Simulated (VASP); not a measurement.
Ru6F, 7 atoms in the cell. The cell holds a slab with vacuum, 7 atoms: a = 2.720 Å, b = 4.297 Å, c = 20.838 Å, α = 90.00°, β = 90.00°, γ = 90.00°. 

```yaml
Program: VASP 6.6.1
Task: single point
Functional: PBE
Potentials_or_basis: VASP PAW PBE potentials, release 64 (Ru_pv, F)
Cutoff: 520 eV
k_mesh: 10 × 6 × 1
Occupations: gaussian, width 0.1 eV
Spin: no spin polarisation
Dipole_correction: yes
Further_INCAR_settings: ALGO = Normal; EDIFF = 1e-06; NBANDS = 54
```

Potentials or basis: VASP PAW PBE potentials, release 64 (Ru_pv, F).

Command:

```console
$ cat potpaw_PBE.64/Ru_pv/POTCAR potpaw_PBE.64/F/POTCAR > POTCAR
$ mpirun -np 1 vasp_std > vasp.out
```

Hardware: 1 thread of Intel(R) Xeon(R) 6975P-C (Granite Rapids) (shared host).

**Question.** How long does it take, and how much memory?

**Answer.** It took 5 min on 1 thread of Intel(R) Xeon(R) 6975P-C (Granite Rapids), on a shared host, peak memory 0.44 GiB. Counts: scf iterations 31, k points 24.
